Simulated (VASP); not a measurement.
# HfBr2F2 (P4/mbm) in VASP: relaxation of cell and atoms with PBE

Aim: the relaxation of cell and atoms of HfBr2F2 with PBE.

Program: VASP 6.6.1. These are calculated values, not measurements. Logs are shortened: lines on timing, memory, paths and dates and some standing lists are left out, and cuts for length are marked.

### Step 1. The cell of the first run

The structure is tetragonal, space group P4/mbm (No. 127). Conventional cell: a = 5.939 Å, b = 5.939 Å, c = 5.098 Å, α = 90.00°, β = 90.00°, γ = 90.00°. Within 2.9 Å of Hf (site symmetry 4/m) lie 4 F at 2.17 Å. Br (site symmetry m2m) has 6 F at 2.79 to 3.35 Å and 5 Br at 3.04 to 3.08 Å and 4 Hf at 3.35 Å within 3.7 Å. Within 2.9 Å of F (site symmetry m2m) lie 2 Hf at 2.17 Å and 2 Br at 2.79 Å.

The cell was generated, and may not be a known phase.

### Step 2. Relaxation of cell and atoms, PBE

File INCAR:

```
PREC = Accurate ; ENCUT = 600
EDIFF = 1E-7 ; ISMEAR = 0
SIGMA = 0.1 ; LREAL = False
LASPH = True ; NELM = 60
ALGO = Fast ; ISIF = 3
LWAVE = False ; LCHARG = False
GGA = PE ; IBRION = 2
NSW = 100 ; EDIFFG = -0.01
```

File KPOINTS:

```
regular mesh
0
Gamma
  6 6 8
```

File POSCAR:

```
HfBr2F2
1.0
    5.9391961780      0.0000000000      0.0000000000
    0.0000000000      5.9391961780      0.0000000000
    0.0000000000      0.0000000000      5.0983237635
Hf Br F
2 4 4
Direct
    0.0000000000      0.0000000000      0.0000000000
    0.5000000000      0.5000000000      0.0000000000
    0.3193238705      0.8193238705      0.5000000000
    0.8193238705      0.6806761295      0.5000000000
    0.1806761295      0.3193238705      0.5000000000
    0.6806761295      0.1806761295      0.5000000000
    0.3142640364      0.1857359636      0.0000000000
    0.8142640364      0.3142640364      0.0000000000
    0.1857359636      0.6857359636      0.0000000000
    0.6857359636      0.8142640364      0.0000000000
```

Potentials or basis: VASP PAW PBE potentials, release 64 (Hf_pv, Br, F).

Run with:

```
$ cat potpaw_PBE.64/Hf_pv/POTCAR potpaw_PBE.64/Br/POTCAR potpaw_PBE.64/F/POTCAR > POTCAR
$ mpirun -np 1 vasp_std > vasp.out
```

OUTCAR:

```text
PREC = Accurate
   ENCUT = 600
   EDIFF = 1E-7
   ISMEAR = 0
   LREAL = False
   LASPH = True
   NELM = 60
   ISIF = 3
   GGA = PE
   IBRION = 2
   NSW = 100
   EDIFFG = -0.01

 ion  position               nearest neighbor table
   1  0.000  0.000  0.000-   7 2.17   8 2.17   9 2.17  10 2.17
   2  0.500  0.500  0.000-   7 2.17   8 2.17   9 2.17  10 2.17
   3  0.319  0.819  0.500-
   4  0.819  0.681  0.500-
   5  0.181  0.319  0.500-
   6  0.681  0.181  0.500-
   7  0.314  0.186  0.000-   1 2.17   2 2.17
   8  0.814  0.314  0.000-   1 2.17   2 2.17
   9  0.186  0.686  0.000-   1 2.17   2 2.17
  10  0.686  0.814  0.000-   1 2.17   2 2.17

  LATTYP: Found a simple tetragonal cell.
 ALAT       =     5.9391961780
 C/A-ratio  =     0.8584198283

  Lattice vectors:

 A1 = (   5.9391961780,   0.0000000000,   0.0000000000)
 A2 = (   0.0000000000,   5.9391961780,   0.0000000000)
 A3 = (   0.0000000000,   0.0000000000,   5.0983237635)

Analysis of symmetry for initial positions (statically):
=====================================================================
 Subroutine PRICEL returns:
 Original cell was already a primitive cell.

 Routine SETGRP: Setting up the symmetry group for a
 simple tetragonal supercell.

 Subroutine GETGRP returns: Found 16 space group operations
 (whereof  8 operations were pure point group operations)
 out of a pool of 16 trial point group operations.

The static configuration has the point symmetry C_4h.
 The point group associated with its full space group is D_4h.

Analysis of symmetry for dynamics (positions and initial velocities):
=====================================================================
 Subroutine PRICEL returns:
 Original cell was already a primitive cell.

 Routine SETGRP: Setting up the symmetry group for a
 simple tetragonal supercell.

 Subroutine GETGRP returns: Found 16 space group operations
 (whereof  8 operations were pure point group operations)
 out of a pool of 16 trial point group operations.

The dynamic configuration has the point symmetry C_4h.
 The point group associated with its full space group is D_4h.

 Subroutine INISYM returns: Found 16 space group operations
 (whereof  8 operations are pure point group operations),
 and found     1 'primitive' translations

[... 116 lines left out ...]
   ISIF   =      3    stress and relaxation
   ISYM   =      2    0-nonsym 1-usesym 2-fastsym
   POTIM  = 0.5000    time-step for ionic-motion
   TEBEG  =    0.0;   TEEND  =   0.0 temperature during run
   PSTRESS=    0.0 pullay stress
   NELECT =      76.0000    total number of electrons
   NUPDOWN=      -1.0000    fix difference up-down
   EMIN   =  10.00;   EMAX   =-10.00  energy-range for DOS
   EFERMI =   0.00;   METHOD = LEGACY
   ISMEAR =     0;   SIGMA  =   0.10  broadening in eV -4-tet -1-fermi 0-gaus
   EFERMI_NEDOS =   21; number of points for ismear=-14 and -15
   IALGO  =     68    algorithm
   IMIX   =      4    mixing-type and parameters
     AMIX     =   0.40;   BMIX     =  1.00
     AMIX_MAG =   1.60;   BMIX_MAG =  1.00
  volume/ion in A,a.u.               =      17.98       121.36
  Fermi-wavevector in a.u.,A,eV,Ry     =   1.228528  2.321582 20.535020  1.509281
  Thomas-Fermi vector in A             =   2.363450
   LORBIT       =      0    0 simple, 1 ext, 2 COOP (PROOUT), +10 PAW based schemes
   GGA     = PE    functional components
   LHFCALC =     F    Hartree Fock is set to
   AEXX    =    0.0000 exact exchange contribution
   IVDW    =     0    specifies the selected vdW correction
   LEPSILON=     F    determine dielectric tensor
   LRPA    =     F    only Hartree local field effects (RPA)
 conjugate gradient relaxation of ions
 non-spin polarized calculation
 RMM-DIIS sequential band-by-band and
 Gauss-broadening in eV      SIGMA  =   0.10
  energy-cutoff  :      600.00
  volume of cell :      179.84
 maximum number of plane-waves:      6049
 NGX is ok and might be reduce to    48

--------------------------------------- Ionic step        1  -------------------------------------------

 number of electron      75.9999977 magnetization

 Free energy of the ion-electron system (eV)
  ---------------------------------------------------
  ext. energy  EPLUGINS =         0.00000000
  ---------------------------------------------------
  free energy    TOTEN  =       -50.32945273 eV

  energy without entropy =      -50.30907932  energy(sigma->0) =      -50.31926602

------------------------ aborting loop because EDIFF is reached ----------------------------------------

  FORCE on cell =-STRESS in cart. coord.  units (eV):
  Direction    XX          YY          ZZ          XY          YZ          ZX
  --------------------------------------------------------------------------------------
  -------------------------------------------------------------------------------------
  Total       -1.6493774     -1.6493774     -0.2775182      0.0000000      0.0000000      0.0000000
  in kB      -14.6942651    -14.6942651     -2.4724029      0.0000000      0.0000000      0.0000000
  external PRESSURE =     -10.6203111 kB  Pullay stress =       0.0000000 kB
[... 295 lines left out ...]
--------------------------------------- Ionic step        8  -------------------------------------------

 number of electron      75.9999963 magnetization

 Free energy of the ion-electron system (eV)
  ---------------------------------------------------
  ext. energy  EPLUGINS =         0.00000000
  ---------------------------------------------------
  free energy    TOTEN  =       -50.33880946 eV

  energy without entropy =      -50.31733040  energy(sigma->0) =      -50.32806993

 E-fermi :   4.3741     XC(G=0): -10.1065

 val. band max:        4.3695130586   @ k =   0.1667   0.1667   0.1250
 cond. band min:       4.3808663004   @ k =   0.0000   0.0000   0.1250
 fundamental gap:      0.0113532417
 Fermi energy:         4.3740627065

 k-point     1 :       0.0000    0.0000    0.0000
  band No.  band energies     occupation
      1     -29.8434      2.00000
      2     -29.8434      2.00000
      3     -29.6999      2.00000
      4     -29.6999      2.00000
      5     -29.5623      2.00000
      6     -29.5574      2.00000
[... 1141 lines left out ...]
     44       5.7650      0.00000
     45       5.8154      0.00000

 [... further k-points ...]

------------------------ aborting loop because EDIFF is reached ----------------------------------------

  FORCE on cell =-STRESS in cart. coord.  units (eV):
  Direction    XX          YY          ZZ          XY          YZ          ZX
  --------------------------------------------------------------------------------------
  -------------------------------------------------------------------------------------
  Total       -0.0096036     -0.0096036      0.0256216      0.0000000      0.0000000      0.0000000
  in kB       -0.0863369     -0.0863369      0.2303406      0.0000000      0.0000000      0.0000000
  external PRESSURE =       0.0192223 kB  Pullay stress =       0.0000000 kB
[... 25 lines left out ...]
  FREE ENERGIE OF THE ION-ELECTRON SYSTEM (eV)
  ---------------------------------------------------
  free  energy   TOTEN  =       -50.3388094579 eV

  energy  without entropy=      -50.3173303990  energy(sigma->0) =      -50.32806993

 reached required accuracy - stopping structural energy minimisation
```

OSZICAR:

```text
N       E                     dE             d eps       ncg     rms          rms(c)
DAV:   1     0.586043209663E+03    0.58604E+03   -0.43221E+04  4508   0.176E+03
DAV:   2    -0.107414403917E+02   -0.59678E+03   -0.58141E+03  5511   0.389E+02
DAV:   3    -0.602923041501E+02   -0.49551E+02   -0.48986E+02  5403   0.101E+02
[... 100 lines left out ...]
RMM:   3    -0.503388154273E+02    0.10473E-04   -0.28455E-04  4639   0.924E-02    0.315E-02
RMM:   4    -0.503388109905E+02    0.44368E-05   -0.59361E-05  4967   0.333E-02    0.142E-02
RMM:   5    -0.503388097230E+02    0.12675E-05   -0.16396E-05  4976   0.149E-02    0.682E-03
RMM:   6    -0.503388095286E+02    0.19443E-06   -0.31347E-06  5136   0.710E-03    0.319E-03
RMM:   7    -0.503388094579E+02    0.70682E-07   -0.93230E-07  4096   0.321E-03
   8 F= -.50338809E+02 E0= -.50328070E+02  d E =-.230826E-03
```

It took 62 min on 1 thread of Oxide Virtual Turin-like, shared host; peak memory 0.59 GiB.

Results:

| Item | Value |
| --- | --- |
| Free energy | -50.3388 eV |
| Relaxed volume | 17.82 Å³/atom |
| Relaxed cell | a = 5.911 Å, b = 5.911 Å, c = 5.100 Å, α = 90.00°, β = 90.00°, γ = 90.00° |
| Space group after relaxing (to 0.1 Å) | P4/mbm (No. 127) |
| Energy gained by relaxing | 0.9 meV/atom |
| Ionic steps | 8 |
| Pressure after relaxing | 0.0 GPa |
| Largest force after relaxing | 0.008 eV/Å |
| Band gap on the k mesh | zero (bands 38 and 39 overlap by 0.31 eV) |

Forces in eV/Å, atoms in the order of the input:
```
Hf   0.000  0.000  0.000
Hf   0.000  0.000  0.000
Br  -0.006 -0.006  0.000
Br  -0.006  0.006  0.000
Br   0.006 -0.006  0.000
Br   0.006  0.006  0.000
F   -0.006  0.006  0.000
F   -0.006 -0.006  0.000
F    0.006  0.006  0.000
F    0.006 -0.006  0.000
```

Step by step:
```tsv
step	energy change (eV)	largest force (eV/Å)	pressure (GPa)	volume (Å³)
1	0.0000	0.0663	-1.06	179.84
2	-0.0058	0.0202	0.71	176.75
3	-0.0088	0.0234	0.04	177.88
4	-0.0090	0.0168	0.02	177.97
5	-0.0091	0.0189	0.00	178.11
6	-0.0091	0.0196	-0.01	178.16
7	-0.0093	0.0150	-0.01	178.18
8	-0.0094	0.0082	0.00	178.22
```

Final structure:
```xyz
10
Lattice="5.9111 0.0000 0.0000 0.0000 5.9111 0.0000 0.0000 0.0000 5.1004" Properties=species:S:1:pos:R:3 pbc="T T T"
Hf    0.0000    5.9111    5.1004
Hf    2.9556    2.9556    5.1004
Br    1.8915    4.8470    2.5502
Br    4.8470    4.0197    2.5502
Br    1.0641    1.8915    2.5502
Br    4.0197    1.0641    2.5502
F     1.8515    1.1040    0.0000
F     4.8071    1.8515    0.0000
F     1.1040    4.0596    0.0000
F     4.0596    4.8071    0.0000
```

Caveat: spin-orbit coupling is left out, which moves the levels of the heavy elements.
